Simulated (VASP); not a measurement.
Wanted: the native input for a VASP 6.6.1 run.

```
Task                   : single point
Functional             : PBE
Dispersion             : D3(BJ)
Potentials or basis    : VASP PAW PBE potentials, release 64 (O)
Cutoff                 : 520 eV
k mesh                 : 6 × 6 × 6
Occupations            : gaussian, width 0.1 eV
Spin                   : collinear spin, ferromagnetic start
Starting moments       : [0.61, 0.61, 0.61, 0.61, 0.61, 0.61, 0.61, 0.61] μB
Dipole correction      : no
Further INCAR settings : ALGO = Normal; EDIFF = 1e-07; NBANDS = 38
```

The structure of O lies in POSCAR:

```
O
1.0
   -3.5377972202      2.0425481774     -3.8720210909
    3.5377972202      2.0425481774     -3.8720210909
    0.0000000000     -4.0850963548     -3.8720210909
O
8
Direct
    0.4475481492      0.9475481492      0.4475481492
    0.9475481492      0.4475481492      0.4475481492
    0.4475481492      0.4475481492      0.9475481492
    0.9475481492      0.9475481492      0.9475481492
    0.5524518508      0.0524518508      0.5524518508
    0.0524518508      0.5524518508      0.5524518508
    0.5524518508      0.5524518508      0.0524518508
    0.0524518508      0.0524518508      0.0524518508
```

One way to write it, as run:

INCAR

```
PREC = Accurate
ENCUT = 520
EDIFF = 1E-7
ISMEAR = 0
SIGMA = 0.1
LREAL = False
LASPH = True
NELM = 150
ALGO = Normal
ISIF = 2
LWAVE = False
LCHARG = True
ISPIN = 2
MAGMOM = 0.61 0.61 0.61 0.61 0.61 0.61 0.61 0.61
LORBIT = 11
GGA = PE
IVDW = 12
LELF = True
LVHAR = True
NBANDS = 38
```

KPOINTS

```
Automatic mesh
0
Gamma
  6 6 6
```

Potentials or basis: VASP PAW PBE potentials, release 64 (O).

The run is started by

```bash
$ cat potpaw_PBE.64/O/POTCAR > POTCAR
$ mpirun -np 1 vasp_std > vasp.out
```

Results of the run:

* Pressure: 1.5 GPa
* Largest force: 1.146 eV/Å
* Band gap on the k mesh: 1.55 eV
* Net moment: 8.00 μB per cell
* Site moments: O +0.81 μB
* Valence electrons inside the program's atomic spheres: O 4.91
* Dispersion energy per atom: -0.036 eV

Caveat: the standard files for N, O and F lose accuracy on very short bonds; the stress differs along the axes, from -0 to 5 GPa; forces of over 1 eV/Å act on the atoms, so gaps and moduli don't describe the material at rest.

It took 15 min on 1 thread of AMD EPYC 7R13, on a shared host, peak memory 0.43 GiB.
